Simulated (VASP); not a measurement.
# Si2W (I4/mmm) in VASP: single point with PBE

Aim: the single point of Si2W with PBE.

Program: VASP 6.6.1. These are calculated values, not measurements. Logs are shortened: lines on timing, memory, paths and dates and some standing lists are left out, and cuts for length are marked.

## (1) The cell of the first run

It takes space group I4/mmm (No. 139, tetragonal). Conventional cell: a = 3.214 Å, b = 3.214 Å, c = 7.830 Å, α = 90.00°, β = 90.00°, γ = 90.00°. Within 3.4 Å of Si (site symmetry 4mm) lie 9 Si at 2.59 to 3.21 Å and 5 W at 2.62 Å. W (site symmetry 4/mmm) has 10 Si at 2.62 Å and 4 W at 3.21 Å within 3.4 Å.

## (2) Single point, PBE, collinear spin

INCAR reads:

```
SYSTEM = Si2W
  PREC = Accurate
  ENCUT = 500
  EDIFF = 1E-6
  ISMEAR = 0
  SIGMA = 0.1
  LREAL = .False.
  LASPH = .True.
  NELM = 200
  ALGO = Normal
  ISIF = 2
  LWAVE = .False.
  LCHARG = .True.
  ISPIN = 2
  MAGMOM = 0 0 1
  LORBIT = 11
  LMAXMIX = 4
  GGA = PE
  LELF = .True.
  LVHAR = .True.
  NBANDS = 22
  GGA_COMPAT = .False.
```

KPOINTS reads:

```
regular mesh
0
Gamma
  8 8 8
  0 0 0
```

POSCAR reads:

```
Si2W
1.0
   -1.6069000000      1.6069000000      3.9149500000
    1.6069000000     -1.6069000000      3.9149500000
    1.6069000000      1.6069000000     -3.9149500000
Si W
2 1
Direct
    0.3347000000      0.3347000000      0.0000000000
    0.6653000000      0.6653000000      0.0000000000
    0.0000000000      0.0000000000      0.0000000000
```

Potentials or basis: VASP PAW PBE potentials, release 64 (Si, W_sv).

Run with:

```
$ cat potpaw_PBE.64/Si/POTCAR potpaw_PBE.64/W_sv/POTCAR > POTCAR
$ mpirun -np 1 vasp_std > vasp.out
```

OUTCAR:

```text
SYSTEM = Si2W
   PREC = Accurate
   ENCUT = 500
   EDIFF = 1E-6
   ISMEAR = 0
   LREAL = .False.
   LASPH = .True.
   NELM = 200
   ISIF = 2
   ISPIN = 2
   LORBIT = 11
   GGA = PE

 ion  position               nearest neighbor table
   1  0.335  0.335  0.000-   2 2.59   3 2.62   3 2.62   3 2.62   3 2.62   3 2.62   2 2.63   2 2.63
                             2 2.63   2 2.63
   2  0.665  0.665  0.000-   1 2.59   3 2.62   3 2.62   3 2.62   3 2.62   3 2.62   1 2.63   1 2.63
                             1 2.63   1 2.63
   3  0.000  0.000  0.000-   2 2.62   2 2.62   2 2.62   1 2.62   2 2.62   1 2.62   1 2.62   1 2.62
                             1 2.62   2 2.62

  LATTYP: Found a body centered tetragonal cell.
 ALAT       =     3.2138000000
 C/A-ratio  =     2.4363370465

  Lattice vectors:

 A1 = (  -1.6069000000,   1.6069000000,   3.9149500000)
 A2 = (   1.6069000000,  -1.6069000000,   3.9149500000)
 A3 = (   1.6069000000,   1.6069000000,  -3.9149500000)

Analysis of symmetry for initial positions (statically):
=====================================================================
 Subroutine PRICEL returns:
 Original cell was already a primitive cell.

 Routine SETGRP: Setting up the symmetry group for a
 body centered tetragonal supercell.

 Subroutine GETGRP returns: Found 16 space group operations
 (whereof 16 operations were pure point group operations)
 out of a pool of 16 trial point group operations.

The static configuration has the point symmetry D_4h.

Analysis of symmetry for dynamics (positions and initial velocities):
=====================================================================
 Subroutine PRICEL returns:
 Original cell was already a primitive cell.

 Routine SETGRP: Setting up the symmetry group for a
 body centered tetragonal supercell.

 Subroutine GETGRP returns: Found 16 space group operations
 (whereof 16 operations were pure point group operations)
 out of a pool of 16 trial point group operations.

The dynamic configuration has the point symmetry D_4h.

Analysis of structural, dynamic, and magnetic symmetry:
=====================================================================
 Subroutine PRICEL returns:
 Original cell was already a primitive cell.

 Routine SETGRP: Setting up the symmetry group for a
 body centered tetragonal supercell.

 Subroutine GETGRP returns: Found 16 space group operations
 (whereof 16 operations were pure point group operations)
 out of a pool of 16 trial point group operations.

The overall configuration has the point symmetry D_4h.

 Subroutine INISYM returns: Found 16 space group operations
 (whereof 16 operations are pure point group operations),
 and found     1 'primitive' translations

----------------------------------------------------------------------------------------

                                     Primitive cell

  volume of cell :      40.4356

  direct lattice vectors                    reciprocal lattice vectors
    -1.606900000  1.606900000  3.914950000     0.000000000  0.311158131  0.127715552
     1.606900000 -1.606900000  3.914950000     0.311158131  0.000000000  0.127715552
     1.606900000  1.606900000 -3.914950000     0.311158131  0.311158131  0.000000000

  length of vectors
     4.526708376  4.526708376  4.526708376     0.336348992  0.336348992  0.440044048

  position of ions in fractional coordinates (direct lattice)
     0.334700000  0.334700000  0.000000000
     0.665300000  0.665300000  0.000000000
     0.000000000  0.000000000  0.000000000

  ion indices of the primitive-cell ions
   primitive index   ion index
                 1           1
                 2           2
                 3           3

----------------------------------------------------------------------------------------

 KPOINTS: regular mesh

Automatic generation of k-mesh.
 Grid dimensions read from file:
 generate k-points for:    8    8    8

 Generating k-lattice:

  Cartesian coordinates                     Fractional coordinates (reciprocal lattice)
     0.000000000  0.038894766  0.015964444     0.125000000  0.000000000  0.000000000
     0.038894766  0.000000000  0.015964444     0.000000000  0.125000000  0.000000000
     0.038894766  0.038894766  0.000000000     0.000000000  0.000000000  0.125000000

  Length of vectors
     0.042043624  0.042043624  0.055005506

  Shift w.r.t. Gamma in fractional coordinates (k-lattice)
     0.000000000  0.000000000  0.000000000

 Subroutine IBZKPT returns following result:
 ===========================================

 Found     59 irreducible k-points:

 Following reciprocal coordinates:
            Coordinates               Weight
  0.000000  0.000000  0.000000      1.000000
  0.125000  0.000000  0.000000      8.000000
  0.250000  0.000000  0.000000      8.000000
  0.375000  0.000000  0.000000      8.000000
  0.500000  0.000000  0.000000      4.000000
  0.125000  0.125000  0.000000      8.000000
[... 16 lines left out ...]
  0.250000  0.125000  0.125000     16.000000
  0.375000  0.125000  0.125000      8.000000
 [... further k-points ...]
   k-points           NKPTS =     59   k-points in BZ     NKDIM =     59   number of bands    NBANDS=     22
   number of dos      NEDOS =    301   number of ions     NIONS =      3
   total plane-waves  NPLWV =  46656
   dimension x,y,z NGX =    36 NGY =   36 NGZ =   36
   dimension x,y,z NGXF=    72 NGYF=   72 NGZF=   72
   ions per type =               2   1
   NGX,Y,Z   is equivalent  to a cutoff of  13.22, 13.22, 13.22 a.u.
   NGXF,Y,Z  is equivalent  to a cutoff of  26.44, 26.44, 26.44 a.u.
 SYSTEM =  Si2W
   PREC   = accura    normal or accurate (medium, high low for compatibility)
   ISTART =      0    job   : 0-new  1-cont  2-samecut
   ICHARG =      2    charge: 1-file 2-atom 10-const
   ISPIN  =      2    spin polarized calculation?
   LNONCOLLINEAR =      F non collinear calculations
   LSORBIT =      F    spin-orbit coupling
   LASPH  =      T    aspherical Exc in radial PAW
   ENCUT  =  500.0 eV  36.75 Ry    6.06 a.u.   8.25  8.25  8.25*2*pi/ulx,y,z
   NELM   =    200;   NELMIN=  2; NELMDL= -5     # of ELM steps
   EDIFF  = 0.1E-05   stopping-criterion for ELM
   LREAL  =      F    real-space projection
   EDIFFG = 0.1E-04   stopping-criterion for IOM
   NSW    =      0    number of steps for IOM
   IBRION =     -1    ionic relax: 0-MD 1-quasi-New 2-CG
   NFREE  =      0    steps in history (QN), initial steepest desc. (CG)
   ISIF   =      2    stress and relaxation
   ISYM   =      2    0-nonsym 1-usesym 2-fastsym
   POTIM  = 0.5000    time-step for ionic-motion
   TEBEG  =    0.0;   TEEND  =   0.0 temperature during run
   PSTRESS=    0.0 pullay stress
   NELECT =      22.0000    total number of electrons
   NUPDOWN=      -1.0000    fix difference up-down
   EMIN   =  10.00;   EMAX   =-10.00  energy-range for DOS
   EFERMI =   0.00;   METHOD = LEGACY
   ISMEAR =     0;   SIGMA  =   0.10  broadening in eV -4-tet -1-fermi 0-gaus
   EFERMI_NEDOS =   21; number of points for ismear=-14 and -15
   IALGO  =     38    algorithm
   IMIX   =      4    mixing-type and parameters
     AMIX     =   0.40;   BMIX     =  1.00
     AMIX_MAG =   1.60;   BMIX_MAG =  1.00
  volume/ion in A,a.u.               =      13.48        90.96
  Fermi-wavevector in a.u.,A,eV,Ry     =   1.336476  2.525573 24.302284  1.786167
  Thomas-Fermi vector in A             =   2.465099
   LORBIT       =     11    0 simple, 1 ext, 2 COOP (PROOUT), +10 PAW based schemes
   GGA     = PE    functional components
   LHFCALC =     F    Hartree Fock is set to
   AEXX    =    0.0000 exact exchange contribution
   IVDW    =     0    specifies the selected vdW correction
   LEPSILON=     F    determine dielectric tensor
   LRPA    =     F    only Hartree local field effects (RPA)
 spin polarized calculation
 Gauss-broadening in eV      SIGMA  =   0.10
  energy-cutoff  :      500.00
  volume of cell :       40.44
 maximum number of plane-waves:      1046
 NGX is ok and might be reduce to    36

 number of electron      21.9999999 magnetization       0.0001675

 number of electron      21.9999999 magnetization      -0.0000480

 Free energy of the ion-electron system (eV)
  ---------------------------------------------------
  ext. energy  EPLUGINS =         0.00000000
  ---------------------------------------------------
  free energy    TOTEN  =       -24.80986534 eV

  energy without entropy =      -24.80845107  energy(sigma->0) =      -24.80915820

 E-fermi :  11.8500     XC(G=0): -12.5283

 val. band max:       11.7351039714   @ k =  -0.2500  -0.3750   0.2500
 cond. band min:      11.8740782761   @ k =  -0.3750   0.5000   0.3750
 fundamental gap:      0.1389743047
 Fermi energy:        11.8500106928

 spin component 1

 k-point     1 :       0.0000    0.0000    0.0000
  band No.  band energies     occupation
      1     -61.8841      1.00000
      2     -26.1506      1.00000
      3     -26.1230      1.00000
      4     -26.1230      1.00000
      5      -2.1190      1.00000
      6       5.1073      1.00000
[... 574 lines left out ...]
      6       2.8095      1.00000
[... 14 lines left out ...]
     21      24.2746      0.00000
     22      26.4228      0.00000

 [... further k-points ...]

 spin component 2

 k-point     1 :       0.0000    0.0000    0.0000
  band No.  band energies     occupation
      1     -61.8839      1.00000
      2     -26.1505      1.00000
      3     -26.1229      1.00000
      4     -26.1229      1.00000
      5      -2.1190      1.00000
      6       5.1073      1.00000
[... 574 lines left out ...]
      6       2.8095      1.00000
[... 14 lines left out ...]
     21      24.2746      0.00000
     22      26.4228      0.00000

 [... further k-points ...]

------------------------ aborting loop because EDIFF is reached ----------------------------------------

  FORCE on cell =-STRESS in cart. coord.  units (eV):
  Direction    XX          YY          ZZ          XY          YZ          ZX
  --------------------------------------------------------------------------------------
  -------------------------------------------------------------------------------------
  Total        0.8522325      0.8522325      0.8421444      0.0000000     -0.0000000     -0.0000000
  in kB       33.7679540     33.7679540     33.3682358      0.0000000     -0.0000000     -0.0000000
  external PRESSURE =      33.6347146 kB  Pullay stress =       0.0000000 kB

 VOLUME and BASIS-vectors are now :
 -----------------------------------------------------------------------------
  energy-cutoff  :      500.00
  volume of cell :       40.44
      direct lattice vectors                 reciprocal lattice vectors
    -1.606900000  1.606900000  3.914950000     0.000000000  0.311158131  0.127715552
     1.606900000 -1.606900000  3.914950000     0.311158131  0.000000000  0.127715552
     1.606900000  1.606900000 -3.914950000     0.311158131  0.311158131  0.000000000

 POSITION                                       TOTAL-FORCE (eV/Angst)
 -----------------------------------------------------------------------------------
      0.00000      0.00000      2.62067        -0.000000     -0.000000     -0.024926
      0.00000      0.00000      5.20923         0.000000      0.000000      0.024926
      0.00000      0.00000      0.00000        -0.000000     -0.000000      0.000000
 -----------------------------------------------------------------------------------
    total drift:                               -0.000000     -0.000000      0.000000

  FREE ENERGIE OF THE ION-ELECTRON SYSTEM (eV)
  ---------------------------------------------------
  free  energy   TOTEN  =       -24.8098653399 eV

  energy  without entropy=      -24.8084510681  energy(sigma->0) =      -24.80915820

 total charge

# of ion       s       p       d       tot
------------------------------------------
    1        0.736   0.892   0.000   1.627
    2        0.736   0.892   0.000   1.627
    3        2.314   6.307   3.597  12.218
--------------------------------------------------
tot          3.786   8.090   3.597  15.472

 magnetization (x)

# of ion       s       p       d       tot
------------------------------------------
    1        0.000   0.000   0.000   0.000
    2        0.000   0.000   0.000   0.000
    3        0.000   0.000   0.000   0.000
--------------------------------------------------
tot          0.000   0.000   0.000   0.000
```

Wall time 2.6 min (1 thread of Intel Xeon (Emerald Rapids), shared host); peak memory 0.28 GiB.

What came out:

```yaml
Free_energy: -24.8099 eV
Pressure: 3.4 GPa
Largest_force: 0.025 eV/Å
Band_gap_on_the_k_mesh: zero (filled and empty bands overlap)
Net_moment: 0.00 μB per cell
Valence_electrons_inside_the_program's_atomic_spheres: Si 1.63; W 12.22
```

Forces on the atoms (eV/Å):
```
Si   0.000  0.000 -0.025
Si   0.000  0.000  0.025
W    0.000  0.000  0.000
```

Caveat: the cell stands under pressure; spin-orbit coupling is left out, which moves the levels of the heavy elements.

The gap in the log of VASP goes by the Fermi energy; the results here count the filled bands.